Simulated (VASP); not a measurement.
Write the native input for VASP 6.6.1 that does the following.

```yaml
Task: single point
Functional: PBE
Potentials_or_basis: VASP PAW PBE potentials, release 64 (Hf_pv, S)
Cutoff: 500 eV
k_mesh: 3 × 3 × 3
Occupations: gaussian, width 0.2 eV
Spin: no spin polarisation
Dipole_correction: no
Further_INCAR_settings: ALGO = Normal; EDIFF = 1e-06; NBANDS = 48
```

The structure of Hf7S lies in POSCAR:

```
Hf7S
1.0
    0.0000000000      4.7717962192      4.7717962192
    4.7717962192      0.0000000000      4.7717962192
    4.7717962192      4.7717962192      0.0000000000
Hf S
7 1
Direct
    0.0000000000      0.0000000000      0.0000000000
    0.7225339264      0.2774660736      0.2774660736
    0.2774660736      0.7225339264      0.7225339264
    0.2774660736      0.7225339264      0.2774660736
    0.7225339264      0.2774660736      0.7225339264
    0.2774660736      0.2774660736      0.7225339264
    0.7225339264      0.7225339264      0.2774660736
    0.7500000000      0.7500000000      0.7500000000
```

The cell was generated, and may not be a known phase.

The input as run:

INCAR

```
SYSTEM = Hf7S
PREC = Accurate
ENCUT = 500
EDIFF = 1E-6
ISMEAR = 0
SIGMA = 0.2
LREAL = .False.
LASPH = .True.
NELM = 120
ALGO = Normal
ISIF = 2
LWAVE = .False.
LCHARG = .False.
GGA = PE
NBANDS = 48
GGA_COMPAT = .False.
```

KPOINTS

```
regular mesh
0
Gamma
  3 3 3
  0 0 0
```

Potentials or basis: VASP PAW PBE potentials, release 64 (Hf_pv, S).

Command:

```console
$ cat potpaw_PBE.64/Hf_pv/POTCAR potpaw_PBE.64/S/POTCAR > POTCAR
$ mpirun -np 1 vasp_std > vasp.out
```

Results of the run:

The pressure is -0.1 GPa and the largest force is 0.024 eV/Å. The band gap on the k mesh is zero (bands 38 and 39 overlap by 0.09 eV).

Caveat: the k points lie up to 0.38 Å⁻¹ apart; spin-orbit coupling is left out, which moves the levels of the heavy elements.

Run time: 50 s on 1 thread of Intel Xeon 8481C, on a shared host, peak memory 0.34 GiB.
